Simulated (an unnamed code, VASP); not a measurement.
# VBiO4: VASP beside the unnamed code

INCAR

```
PREC = Accurate ; ENCUT = 520
EDIFF = 1E-6 ; ISMEAR = -1
SIGMA = 0.02 ; LREAL = F
LASPH = T ; NELM = 100
ALGO = Normal ; ISIF = 2
LWAVE = F ; LCHARG = F
GGA = PE ; IBRION = 2
NSW = 80 ; EDIFFG = -0.02
KPAR = 4
```

Contents of KPOINTS:

```
Automatic mesh
0
Gamma
  6 6 6
```

Contents of POSCAR:

```
VBiO4
1.0
   -2.5735000000      2.5735000000      5.8608000000
    2.5735000000     -2.5735000000      5.8608000000
    2.5735000000      2.5735000000     -5.8608000000
V Bi O
2 2 8
Direct
    0.7500000000      0.2500000000      0.5000000000
    0.0000000000      0.0000000000      0.0000000000
    0.2500000000      0.7500000000      0.5000000000
    0.5000000000      0.5000000000      0.0000000000
    0.0769000000      0.4659000000      0.8860000000
    0.2159000000      0.8299000000      0.8890000000
    0.5799000000      0.1909000000      0.1140000000
    0.9409000000      0.3269000000      0.1110000000
    0.6731000000      0.7841000000      0.6140000000
    0.5341000000      0.4201000000      0.6110000000
    0.1701000000      0.0591000000      0.3860000000
    0.8091000000      0.9231000000      0.3890000000
```

Input for the unnamed code:

```yaml
crystal:
  lattice:
    - [-2.5735, 2.5735, 5.8608]
    - [2.5735, -2.5735, 5.8608]
    - [2.5735, 2.5735, -5.8608]
  atoms:
    - { symbol: V, position: [0.75, 0.25, 0.5] }
    - { symbol: V, position: [0.0, 0.0, 0.0] }
    - { symbol: Bi, position: [0.25, 0.75, 0.5] }
    - { symbol: Bi, position: [0.5, 0.5, 0.0] }
    - { symbol: O, position: [0.0769, 0.4659, 0.886] }
    - { symbol: O, position: [0.2159, 0.8299, 0.889] }
    - { symbol: O, position: [0.5799, 0.1909, 0.114] }
    - { symbol: O, position: [0.9409, 0.3269, 0.111] }
    - { symbol: O, position: [0.6731, 0.7841, 0.614] }
    - { symbol: O, position: [0.5341, 0.4201, 0.611] }
    - { symbol: O, position: [0.1701, 0.0591, 0.386] }
    - { symbol: O, position: [0.8091, 0.9231, 0.389] }
kpoints:
  mp_grid: { grid: [6, 6, 6] }
scf:
  occupations: { method: fermi_dirac, width: 0.02 }
hamiltonian:
  xc: pbe
  pseudopotentials: { kind: paw }
output:
  forces: true
  stress: true
  populations: true
  efg:
    quadrupole_moments_barn: { V: -0.052, Bi: -0.516, O: -0.02558 }
    contact_densities: true
relax:
  f_tol: 0.02
  max_steps: 60
```

Alike in both runs: task relaxation of the atoms; functional PBE; k mesh 6 × 6 × 6; occupations fermi-dirac, width 0.02 eV; no spin polarisation.

|  | VASP | unnamed code |
| --- | --- | --- |
| version | VASP 6.6.1 | unnamed code |
| potentials or method | VASP PAW PBE potentials, release 64 (V_sv, Bi_d, O) | plane-wave PAW, scalar-relativistic |
| plane-wave cutoff (eV) | 520 | 420 |
| valence electrons in the cell | 104 | 104 |

|  | VASP | unnamed code | unnamed code less VASP |
| --- | --- | --- | --- |
| gap on the k mesh at the Fermi level, each at its own relaxed structure (eV) | 2.16 | 2.20 | +0.039 |

The unnamed code's warnings: stress scf threshold loose.

Neither program's run includes spin-orbit coupling.

How long it took:

- unnamed code: 59 s of wall time on 1 thread of an Arm Neoverse V1, started by `dft run input.yaml --threads 1 --pin off --max-ram 3072MiB --backend cpu --events-out ev --progress --plain --runs-dir out`.

Each run was timed once on a host shared with other jobs, which can slow it. The unnamed code's time covers its whole relaxation, of 3 steps. The unnamed code was a development build. These times show the scale of the cost.
